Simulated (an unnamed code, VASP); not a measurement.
Two plane-wave programs on Ru

```
Ru
1.0
     2.70580    0.00000    0.00000
    -1.35290    2.34329    0.00000
     0.00000    0.00000    4.28190
Ru
2
Direct
  0.33333 0.66667 0.25000
  0.66667 0.33333 0.75000
```

Alike in both runs: task electric field gradients; functional r2SCAN; k mesh 14 × 14 × 8; occupations fermi-dirac, width 0.03 eV; no spin polarisation.

|  | VASP | unnamed code |
| --- | --- | --- |
| version | VASP 6.6.1 | unnamed code |
| potentials or method | VASP PAW PBE potentials, release 64 (Ru_sv) | PAW with the unnamed code's default frozen-core files, scalar-relativistic |
| plane-wave cutoff (eV) | 460 | 500 |
| valence electrons in the cell | 32 | 32 |

The unnamed code gave:

```
size of Vzz on the site where it differs most (V/Å²) : 8.2
```

Question: What did VASP give for the same quantities?

Answer: Size of Vzz on the site where it differs most (V/Å²): 12.0.

VASP's potentials were made for PBE, not for r2SCAN. The functional is the same, so the differences come from potentials, cutoffs and numerics.

How long it took:

|  | VASP | unnamed code |
| --- | --- | --- |
| wall time | not given | 13 s |
| run on | 1 core | 1 thread |
| processor | Intel Xeon Platinum 8488C (Sapphire Rapids) | Arm Neoverse V1 |
| launch command | `mpirun -np 1 vasp_std > vasp.out` | `dft run input.yaml --threads 1 --pin off --max-ram 2048MiB --backend cpu --events-out ev --progress --plain --runs-dir out` |

Each time is that of a single run on a host shared with other jobs, which can slow it. A run may also have computed things that aren't shown. The unnamed code was a development build. These times show the scale of the cost.
